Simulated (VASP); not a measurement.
Mg2Si:

```xyz
3
Lattice="0.0000 3.1690 3.1690 3.1690 0.0000 3.1690 3.1690 3.1690 0.0000" Properties=species:S:1:pos:R:3 pbc="T T T"
Si    0.0000    0.0000    0.0000
Mg    1.5845    1.5845    1.5845
Mg    4.7534    4.7534    4.7534
```

Base run:

* Program: VASP 6.6.1
* Functional: PBEsol
* Potentials or basis: VASP PAW PBE potentials, release 64 (Si, Mg)
* Cutoff: 600 eV
* k mesh: 6 × 6 × 6
* Occupations: gaussian, width 0.01 eV
* Spin: no spin polarisation

Its results: band gap on the k mesh 0.11 eV (least direct gap 1.85 eV); pressure -0.4 GPa.

Task: After a change of settings the same cell gave: band gap on the k mesh 0.19 eV (least direct gap 1.91 eV); pressure 0.6 GPa. Which change was it?
A. functional from PBEsol to HSE06; cutoff from 600 eV to 520 eV; k mesh from 6 × 6 × 6 to 4 × 4 × 4
B. functional from PBEsol to PBE-based screened hybrid with 35 % exact exchange; cutoff from 600 eV to 520 eV; k mesh from 6 × 6 × 6 to 4 × 4 × 4
C. functional from PBEsol to PBE
D. functional from PBEsol to PBE-based screened hybrid with 40 % exact exchange; cutoff from 600 eV to 520 eV; k mesh from 6 × 6 × 6 to 4 × 4 × 4

Result: C.

PBE binds less tightly than PBEsol, so the same cell stands under more pressure.

Caveats: the structure was generated, so it needn't be the stable form of Mg2Si; semilocal functionals underestimate gaps, and a narrow one can read as zero; the PAW data sets were made with another functional, which shifts forces and pressure a little (at least some runs).

Run times: 7 timed runs behind this (inputs of 3 atoms) took 10 s to 4.9 min of wall time each (median 17 s), on one MPI rank of AMD EPYC 7R13 (Zen 3). For example: PBEsol single point, 15 s; PBE single point (3 runs), 10 to 17 s each; HSE06 single point, 4 min. Launch command: `mpirun -np 1 vasp_std > vasp.out`. The times give a sense of scale, and aren't a controlled comparison. The hosts were shared with other jobs, which can slow a run.
